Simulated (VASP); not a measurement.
# Sr3Zn in VASP: notebook, part 2 of 2

VASP 6.6.1. The steps go on from the part before.

## Step 5: Single point, PBE

INCAR

```
SYSTEM = Sr3Zn
PREC = Accurate ; ENCUT = 520
EDIFF = 1E-7 ; ISMEAR = -1
SIGMA = 0.05 ; LREAL = .FALSE.
LASPH = .TRUE. ; NELM = 80
ALGO = Normal ; ISIF = 2
LWAVE = .FALSE. ; LCHARG = .FALSE.
GGA = PE ; NBANDS = 29
```

KPOINTS

```
regular mesh
0
G
  4 4 4
  0 0 0
```

POSCAR

```
Sr3Zn
1.0
    5.4799420000      0.0000000000      0.0000000000
    0.0000000000      5.4799420000      0.0000000000
    0.0000000000      0.0000000000      5.4799420000
Sr Zn
3 1
Direct
    0.5091241842      0.0000000000      0.5000000000
    0.5000000000      0.5000000000      0.0000000000
    0.0000000000      0.5000000000      0.5000000000
    0.0000000000      0.0000000000      0.0000000000
```

Potentials or basis: VASP PAW PBE potentials, release 64 (Sr_sv, Zn).

Command:

```bash
$ cat potpaw_PBE.64/Sr_sv/POTCAR potpaw_PBE.64/Zn/POTCAR > POTCAR
$ mpirun -np 1 vasp_std > vasp.out
```

OUTCAR:

```text
SYSTEM = Sr3Zn
   PREC = Accurate
   ENCUT = 520
   EDIFF = 1E-7
   ISMEAR = -1
   LREAL = .FALSE.
   LASPH = .TRUE.
   NELM = 80
   ISIF = 2
   GGA = PE

 ion  position               nearest neighbor table
   1  0.509  0.000  0.500-   3 3.84   4 3.84   4 3.84   3 3.84   2 3.88   2 3.88   2 3.88   2 3.88
                             3 3.91   4 3.91   4 3.91   3 3.91
   2  0.500  0.500  0.000-   3 3.87   4 3.87   3 3.87   4 3.87   3 3.87   4 3.87   3 3.87   4 3.87
                             1 3.88   1 3.88   1 3.88   1 3.88
   3  0.000  0.500  0.500-   1 3.84   1 3.84   4 3.87   2 3.87   4 3.87   2 3.87   4 3.87   4 3.87
                             2 3.87   2 3.87   1 3.91   1 3.91
   4  0.000  0.000  0.000-   1 3.84   1 3.84   3 3.87   2 3.87   3 3.87   2 3.87   3 3.87   3 3.87
                             2 3.87   2 3.87   1 3.91   1 3.91

  LATTYP: Found a simple cubic cell.
 ALAT       =     5.4799420000

  Lattice vectors:

 A1 = (   5.4799420000,   0.0000000000,   0.0000000000)
 A2 = (   0.0000000000,   5.4799420000,   0.0000000000)
 A3 = (   0.0000000000,   0.0000000000,   5.4799420000)

Analysis of symmetry for initial positions (statically):
=====================================================================
 Subroutine PRICEL returns:
 Original cell was already a primitive cell.

 Routine SETGRP: Setting up the symmetry group for a
 simple cubic supercell.

 Subroutine GETGRP returns: Found  4 space group operations
 (whereof  4 operations were pure point group operations)
 out of a pool of 48 trial point group operations.

The static configuration has the point symmetry C_2v.

Analysis of symmetry for dynamics (positions and initial velocities):
=====================================================================
 Subroutine PRICEL returns:
 Original cell was already a primitive cell.

 Routine SETGRP: Setting up the symmetry group for a
[... 127 lines left out ...]
   IALGO  =     38    algorithm
   IMIX   =      4    mixing-type and parameters
     AMIX     =   0.40;   BMIX     =  1.00
     AMIX_MAG =   1.60;   BMIX_MAG =  1.00
  volume/ion in A,a.u.               =      41.14       277.63
  Fermi-wavevector in a.u.,A,eV,Ry     =   1.038441  1.962370 14.671984  1.078360
  Thomas-Fermi vector in A             =   2.172926
   LORBIT       =      0    0 simple, 1 ext, 2 COOP (PROOUT), +10 PAW based schemes
   GGA     = PE    functional components
   LHFCALC =     F    Hartree Fock is set to
   AEXX    =    0.0000 exact exchange contribution
   IVDW    =     0    specifies the selected vdW correction
   LEPSILON=     F    determine dielectric tensor
   LRPA    =     F    only Hartree local field effects (RPA)
 non-spin polarized calculation
  energy-cutoff  :      520.00
  volume of cell :      164.56
 maximum number of plane-waves:      4468
 NGX is ok and might be reduce to    42
   NGX = 21   NGY = 21   NGZ = 21

 number of electron      41.9999978 magnetization

 Free energy of the ion-electron system (eV)
  ---------------------------------------------------
  ext. energy  EPLUGINS =         0.00000000
  ---------------------------------------------------
  free energy    TOTEN  =        -5.73781688 eV

  energy without entropy =       -5.68638894  energy(sigma->0) =       -5.71210291

 E-fermi :   1.8731     XC(G=0):  -8.0575

 val. band max:        1.8665656628   @ k =   0.5000   0.2500   0.2500
 cond. band min:       1.9002831600   @ k =   0.5000   0.2500   0.5000
 fundamental gap:      0.0337174971
 Fermi energy:         1.8730530985

 k-point     1 :       0.0000    0.0000    0.0000
  band No.  band energies     occupation
      1     -34.5405      2.00000
      2     -34.4903      2.00000
      3     -34.4900      2.00000
      4     -16.6964      2.00000
      5     -16.6960      2.00000
      6     -16.6959      2.00000
[... 757 lines left out ...]
     28       4.6509      0.00000
     29       4.8509      0.00000

 [... further k-points ...]

------------------------ aborting loop because EDIFF is reached ----------------------------------------

  FORCE on cell =-STRESS in cart. coord.  units (eV):
  Direction    XX          YY          ZZ          XY          YZ          ZX
  --------------------------------------------------------------------------------------
  -------------------------------------------------------------------------------------
  Total       -0.0098675     -0.0069263     -0.0142923      0.0000000      0.0000000      0.0000000
  in kB       -0.0960700     -0.0674349     -0.1391506      0.0000000      0.0000000      0.0000000
  external PRESSURE =      -0.1008852 kB  Pullay stress =       0.0000000 kB

 VOLUME and BASIS-vectors are now :
 -----------------------------------------------------------------------------
  energy-cutoff  :      520.00
  volume of cell :      164.56
      direct lattice vectors                 reciprocal lattice vectors
     5.479942000  0.000000000  0.000000000     0.182483683  0.000000000  0.000000000
     0.000000000  5.479942000  0.000000000     0.000000000  0.182483683  0.000000000
     0.000000000  0.000000000  5.479942000     0.000000000  0.000000000  0.182483683

 POSITION                                       TOTAL-FORCE (eV/Angst)
 -----------------------------------------------------------------------------------
      2.78997      0.00000      2.73997        -0.066226      0.000000      0.000000
      2.73997      2.73997      0.00000        -0.017695      0.000000      0.000000
      0.00000      2.73997      2.73997         0.089915      0.000000      0.000000
      0.00000      0.00000      0.00000        -0.005994      0.000000      0.000000
 -----------------------------------------------------------------------------------
    total drift:                                0.000003     -0.000000     -0.000000

  FREE ENERGIE OF THE ION-ELECTRON SYSTEM (eV)
  ---------------------------------------------------
  free  energy   TOTEN  =        -5.7378168753 eV

  energy  without entropy=       -5.6863889365  energy(sigma->0) =       -5.71210291
```

stdout:

```text
POSCAR found type information on POSCAR SrZn
 POSCAR found :  2 types and       4 ions
 scaLAPACK will be used
 LDA part: xc-table for (Slater+PW92), standard interpolation
 POSCAR, INCAR and KPOINTS ok, starting setup
 FFT: planning ... GRIDC
 FFT: planning ... GRID_SOFT
 FFT: planning ... GRID
 WAVECAR not read
 entering main loop
```

Run time: 2.9 min. Hardware: 1 thread of Intel Xeon Platinum 8259CL at 2.50GHz (Skylake/Cascade Lake), shared host; peak memory 0.32 GiB.

Results:

```
Free energy            : -5.7378 eV
Pressure               : 0.0 GPa
Largest force          : 0.090 eV/Å
Band gap on the k mesh : zero (band 21 reaches 2.30 eV, above the bottom of band 22 at 1.78 eV)
```

Forces in eV/Å, atoms in the order of the input:
```
Sr  -0.066  0.000  0.000
Sr  -0.018  0.000  0.000
Sr   0.090  0.000  0.000
Zn  -0.006  0.000  0.000
```

Levels at points of the mesh, in eV from the Fermi level:
| k point | band 17 | band 18 | band 19 | band 20 | band 21 | band 22 | band 23 | band 24 | band 25 | band 26 |
| --- | --- | --- | --- | --- | --- | --- | --- | --- | --- | --- |
| (0.00, 0.00, 0.00) | -6.78 | -4.78 | -1.74 | 0.08 | 0.09 | 0.73 | 0.73 | 0.73 | 1.04 | 1.04 |
| (0.50, 0.00, 0.00) | -6.77 | -3.91 | -2.57 | -0.33 | 0.24 | 0.24 | 1.10 | 1.17 | 1.53 | 1.63 |
| (0.00, 0.50, 0.00) | -6.77 | -3.91 | -2.57 | -0.33 | 0.24 | 0.24 | 1.09 | 1.17 | 1.53 | 1.63 |
| (0.00, 0.00, 0.50) | -6.77 | -3.91 | -2.57 | -0.33 | 0.24 | 0.24 | 1.10 | 1.17 | 1.53 | 1.63 |
| (0.50, 0.50, 0.00) | -6.76 | -3.49 | -1.49 | -1.49 | -0.82 | 0.18 | 1.07 | 1.27 | 1.28 | 1.96 |
| (0.00, 0.50, 0.50) | -6.76 | -3.49 | -1.49 | -1.49 | -0.82 | 0.18 | 1.08 | 1.27 | 1.27 | 1.96 |
| (0.50, 0.00, 0.50) | -6.76 | -3.49 | -1.49 | -1.49 | -0.82 | 0.18 | 1.08 | 1.27 | 1.27 | 1.96 |
| (0.50, 0.50, 0.50) | -6.77 | -3.55 | -0.65 | -0.64 | -0.64 | -0.09 | -0.09 | -0.09 | 0.68 | 2.47 |

## Step 6: Single point, PBE

INCAR

```
SYSTEM = Sr3Zn
PREC = Accurate ; ENCUT = 520
EDIFF = 1E-6 ; ISMEAR = -1
SIGMA = 0.05 ; LREAL = .FALSE.
LASPH = .TRUE. ; NELM = 80
ALGO = Normal ; ISIF = 2
LWAVE = .FALSE. ; LCHARG = .TRUE.
GGA = PE ; LELF = .TRUE.
LVHAR = .TRUE. ; NBANDS = 29
```

KPOINTS

```
Automatic mesh
0
G
  4 4 4
  0 0 0
```

POSCAR, as its differences from that of step 5:

```diff
@@ -8,3 +8,3 @@
 Direct
-    0.5091241842      0.0000000000      0.5000000000
+    0.5182483683      0.0000000000      0.5000000000
     0.5000000000      0.5000000000      0.0000000000
```

Potentials or basis: VASP PAW PBE potentials, release 64 (Sr_sv, Zn).

Command:

```bash
$ cat potpaw_PBE.64/Sr_sv/POTCAR potpaw_PBE.64/Zn/POTCAR > POTCAR
$ mpirun -np 1 vasp_std > vasp.out
```

OUTCAR:

```text
SYSTEM = Sr3Zn
   PREC = Accurate
   ENCUT = 520
   EDIFF = 1E-6
   ISMEAR = -1
   LREAL = .FALSE.
   LASPH = .TRUE.
   NELM = 80
   ISIF = 2
   GGA = PE

 ion  position               nearest neighbor table
   1  0.518  0.000  0.500-   3 3.80   4 3.80   4 3.80   3 3.80   2 3.88   2 3.88   2 3.88   2 3.88
                             3 3.95   4 3.95   4 3.95   3 3.95
   2  0.500  0.500  0.000-   3 3.87   4 3.87   3 3.87   4 3.87   3 3.87   4 3.87   3 3.87   4 3.87
                             1 3.88   1 3.88   1 3.88   1 3.88
   3  0.000  0.500  0.500-   1 3.80   1 3.80   4 3.87   2 3.87   4 3.87   2 3.87   4 3.87   4 3.87
                             2 3.87   2 3.87   1 3.95   1 3.95
   4  0.000  0.000  0.000-   1 3.80   1 3.80   3 3.87   2 3.87   3 3.87   2 3.87   3 3.87   3 3.87
                             2 3.87   2 3.87   1 3.95   1 3.95

  LATTYP: Found a simple cubic cell.
 ALAT       =     5.4799420000

  Lattice vectors:

 A1 = (   5.4799420000,   0.0000000000,   0.0000000000)
 A2 = (   0.0000000000,   5.4799420000,   0.0000000000)
 A3 = (   0.0000000000,   0.0000000000,   5.4799420000)

Analysis of symmetry for initial positions (statically):
=====================================================================
 Subroutine PRICEL returns:
 Original cell was already a primitive cell.

 Routine SETGRP: Setting up the symmetry group for a
 simple cubic supercell.

 Subroutine GETGRP returns: Found  4 space group operations
 (whereof  4 operations were pure point group operations)
 out of a pool of 48 trial point group operations.

The static configuration has the point symmetry C_2v.

Analysis of symmetry for dynamics (positions and initial velocities):
=====================================================================
 Subroutine PRICEL returns:
 Original cell was already a primitive cell.

 Routine SETGRP: Setting up the symmetry group for a
 simple cubic supercell.

[... 120 lines left out ...]
   NUPDOWN=      -1.0000    fix difference up-down
   EMIN   =  10.00;   EMAX   =-10.00  energy-range for DOS
   EFERMI =   0.00;   METHOD = LEGACY
   ISMEAR =    -1;   SIGMA  =   0.05  broadening in eV -4-tet -1-fermi 0-gaus
   EFERMI_NEDOS =   21; number of points for ismear=-14 and -15
   IALGO  =     38    algorithm
   IMIX   =      4    mixing-type and parameters
     AMIX     =   0.40;   BMIX     =  1.00
     AMIX_MAG =   1.60;   BMIX_MAG =  1.00
  volume/ion in A,a.u.               =      41.14       277.63
  Fermi-wavevector in a.u.,A,eV,Ry     =   1.038441  1.962370 14.671984  1.078360
  Thomas-Fermi vector in A             =   2.172926
   LORBIT       =      0    0 simple, 1 ext, 2 COOP (PROOUT), +10 PAW based schemes
   GGA     = PE    functional components
   LHFCALC =     F    Hartree Fock is set to
   AEXX    =    0.0000 exact exchange contribution
   IVDW    =     0    specifies the selected vdW correction
   LEPSILON=     F    determine dielectric tensor
   LRPA    =     F    only Hartree local field effects (RPA)
 non-spin polarized calculation
  energy-cutoff  :      520.00
  volume of cell :      164.56
 maximum number of plane-waves:      4468
 NGX is ok and might be reduce to    42
   NGX = 21   NGY = 21   NGZ = 21

 number of electron      41.9999978 magnetization

 Free energy of the ion-electron system (eV)
  ---------------------------------------------------
  ext. energy  EPLUGINS =         0.00000000
  ---------------------------------------------------
  free energy    TOTEN  =        -5.73284938 eV

  energy without entropy =       -5.68138640  energy(sigma->0) =       -5.70711789

 E-fermi :   1.8718     XC(G=0):  -8.0572

 val. band max:        1.8676323397   @ k =   0.5000   0.2500   0.2500
 cond. band min:       1.8956935040   @ k =   0.5000   0.2500   0.5000
 fundamental gap:      0.0280611643
 Fermi energy:         1.8717991562

 k-point     1 :       0.0000    0.0000    0.0000
  band No.  band energies     occupation
      1     -34.5412      2.00000
      2     -34.4910      2.00000
      3     -34.4900      2.00000
      4     -16.6985      2.00000
      5     -16.6966      2.00000
      6     -16.6961      2.00000
[... 757 lines left out ...]
     28       4.6533      0.00000
     29       4.8511      0.00000

 [... further k-points ...]
[... 5 lines left out ...]
  --------------------------------------------------------------------------------------
  -------------------------------------------------------------------------------------
  Total       -0.0020397      0.0097307     -0.0196130      0.0000000      0.0000000      0.0000000
  in kB       -0.0198587      0.0947383     -0.1909526      0.0000000      0.0000000      0.0000000
  external PRESSURE =      -0.0386910 kB  Pullay stress =       0.0000000 kB

 VOLUME and BASIS-vectors are now :
 -----------------------------------------------------------------------------
  energy-cutoff  :      520.00
  volume of cell :      164.56
      direct lattice vectors                 reciprocal lattice vectors
     5.479942000  0.000000000  0.000000000     0.182483683  0.000000000  0.000000000
     0.000000000  5.479942000  0.000000000     0.000000000  0.182483683  0.000000000
     0.000000000  0.000000000  5.479942000     0.000000000  0.000000000  0.182483683

 POSITION                                       TOTAL-FORCE (eV/Angst)
 -----------------------------------------------------------------------------------
      2.83997      0.00000      2.73997        -0.132478      0.000000      0.000000
      2.73997      2.73997      0.00000        -0.035417      0.000000      0.000000
      0.00000      2.73997      2.73997         0.179632      0.000000      0.000000
      0.00000      0.00000      0.00000        -0.011736      0.000000      0.000000
 -----------------------------------------------------------------------------------
    total drift:                                0.000199     -0.000000     -0.000000

  FREE ENERGIE OF THE ION-ELECTRON SYSTEM (eV)
  ---------------------------------------------------
  free  energy   TOTEN  =        -5.7328493806 eV

  energy  without entropy=       -5.6813863955  energy(sigma->0) =       -5.70711789
```

Run time: 2.4 min. Hardware: 1 thread of Intel Xeon Platinum 8259CL at 2.50GHz (Skylake/Cascade Lake), shared host; peak memory 0.32 GiB.

What came out:

| Quantity | Value |
| --- | --- |
| Free energy | -5.7328 eV |
| Pressure | 0.0 GPa |
| Largest force | 0.180 eV/Å |
| Band gap on the k mesh | zero (band 21 reaches 2.30 eV, above the bottom of band 22 at 1.78 eV) |

Forces on the atoms (eV/Å):
```
Sr  -0.132  0.000  0.000
Sr  -0.035  0.000  0.000
Sr   0.180  0.000  0.000
Zn  -0.012  0.000  0.000
```

Levels at points of the mesh, in eV from the Fermi level:
| k point | band 17 | band 18 | band 19 | band 20 | band 21 | band 22 | band 23 | band 24 | band 25 | band 26 |
| --- | --- | --- | --- | --- | --- | --- | --- | --- | --- | --- |
| (0.00, 0.00, 0.00) | -6.78 | -4.78 | -1.74 | 0.08 | 0.09 | 0.73 | 0.73 | 0.74 | 1.04 | 1.04 |
| (0.50, 0.00, 0.00) | -6.77 | -3.91 | -2.57 | -0.33 | 0.24 | 0.25 | 1.10 | 1.17 | 1.53 | 1.63 |
| (0.00, 0.50, 0.00) | -6.77 | -3.91 | -2.57 | -0.33 | 0.23 | 0.24 | 1.08 | 1.18 | 1.53 | 1.64 |
| (0.00, 0.00, 0.50) | -6.77 | -3.91 | -2.57 | -0.33 | 0.24 | 0.25 | 1.10 | 1.17 | 1.52 | 1.63 |
| (0.50, 0.50, 0.00) | -6.76 | -3.49 | -1.49 | -1.49 | -0.82 | 0.18 | 1.07 | 1.28 | 1.28 | 1.96 |
| (0.00, 0.50, 0.50) | -6.76 | -3.49 | -1.49 | -1.49 | -0.82 | 0.18 | 1.08 | 1.27 | 1.28 | 1.96 |
| (0.50, 0.00, 0.50) | -6.77 | -3.49 | -1.49 | -1.49 | -0.82 | 0.17 | 1.08 | 1.26 | 1.27 | 1.96 |
| (0.50, 0.50, 0.50) | -6.77 | -3.55 | -0.65 | -0.64 | -0.64 | -0.09 | -0.09 | -0.09 | 0.68 | 2.47 |
